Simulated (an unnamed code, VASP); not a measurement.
# Si: VASP beside the unnamed code

```
Si
1.0
     4.66594   -2.49557    0.00000
     4.66594    2.49557    0.00000
     0.00000    0.00000    5.59403
Si
8
Cartesian
  4.6659 0.0000 4.3102
  4.6659 0.0000 1.2838
  4.6659 -2.4956 1.5132
  4.6659 2.4956 4.0808
  6.7770 0.0000 2.7970
  2.1110 0.0000 0.0000
  2.5549 0.0000 2.7970
  7.2209 0.0000 0.0000
```

Change from the starting cell: strain +0.025 along x and y, +0.050 along z, atoms carried along.

Alike in both runs: task single point; functional LDA; k mesh 10 × 10 × 8; occupations gaussian, width 0.15 eV; no spin polarisation.

|  | VASP | unnamed code |
| --- | --- | --- |
| version | VASP 6.6.1 | unnamed code |
| potentials or method | VASP PAW LDA potentials, release 64 (Si) | scalar-relativistic, plane waves, PAW |
| plane-wave cutoff (eV) | 520 | 420 |
| valence electrons in the cell | 32 | 32 |

|  | VASP | unnamed code | unnamed code less VASP |
| --- | --- | --- | --- |
| gap on the k mesh at the Fermi level (eV) | none | none | - |
| pressure (GPa) | -9.1 | -9.2 | -0.04 |
| traceless stress, the component that is largest in VASP (GPa) | -1.60 | -1.58 | +0.011 |
| rms of the force components (eV/Å) | 0.060 | 0.060 | 0.0000 |

LDA's correlation is that of Perdew and Zunger in VASP and of Perdew and Wang (1992) in the unnamed code. Atom by atom the forces differ by 0.001 eV/Å (rms over components). A gap of «none» marks a metal or a gap that the smearing closes.

Cost of the runs:

- unnamed code: 13 s of wall time on 2 threads of a virtual AMD Turin (Zen 5), started by `dft run input.yaml --threads 2 --pin off --max-ram 5120MiB --backend cpu --events-out ev --progress --plain --runs-dir out`.

Each run was timed once on a host shared with other jobs, which can slow it. A run may also have computed things that aren't shown. The unnamed code was a development build. These times show the scale of the cost.
